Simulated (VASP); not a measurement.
# AlGeSbH2: single point with PBE

The system is AlGeSbH2.

```xyz
10
Lattice="4.5593 0.0000 0.0000 -2.2796 3.9485 0.0000 0.0000 0.0000 9.9579" Properties=species:S:1:pos:R:3 pbc="T T T"
Al    0.0000    2.6323    8.5159
Al    0.0000    2.6323    1.4420
Ge    0.0000    0.0000    8.6338
Ge    0.0000    0.0000    1.3241
Sb    2.2796    1.3162    7.0026
Sb    2.2796    1.3162    2.9553
H     1.2460    1.9129    4.9789
H     2.2796    0.1226    4.9789
H     3.3133    1.9129    4.9789
H     2.2796    1.3162    4.9789
```

The cell was generated, and may not be a known phase.

- Program: VASP 6.6.1
- Task: single point
- Functional: PBE
- Potentials or basis: VASP PAW PBE potentials, release 64 (Al, Ge_d, Sb, H)
- Cutoff: 500 eV
- k mesh: 3 × 3 × 2
- Occupations: gaussian, width 0.15 eV
- Spin: no spin polarisation

```json
{"Pressure": "-0.1 GPa", "Largest force": "0.041 eV/Å", "Band gap on the k mesh": "zero (bands 24 and 25 overlap by 1.51 eV)"}
```

Forces in eV/Å, atoms in the order of the input:
```
Al   0.000  0.000  0.010
Al   0.000  0.000 -0.010
Ge   0.000  0.000 -0.007
Ge   0.000  0.000  0.007
Sb   0.000  0.000 -0.034
Sb   0.000  0.000  0.034
H   -0.036  0.021  0.000
H    0.000 -0.041  0.000
H    0.036  0.021  0.000
H    0.000  0.000  0.000
```

Levels at points of the mesh, in eV from the Fermi level:
```csv
k point,band 20,band 21,band 22,band 23,band 24,band 25,band 26,band 27,band 28,band 29
"(0.00, 0.00, 0.00)",-1.89,-1.38,-1.38,-0.97,-0.62,-0.53,-0.53,0.33,0.33,0.99
"(0.00, 0.00, 0.50)",-2.12,-2.12,-1.18,-1.18,-0.79,-0.79,0.25,0.34,0.64,0.64
```

It took 89 s on 1 thread of Intel Xeon 8481C, on a shared host, peak memory 0.32 GiB.

Caveat: the k points lie up to 0.53 Å⁻¹ apart, too coarse for converged energies and pressures of a metal; spin-orbit coupling is left out, which moves the levels of the heavy elements.
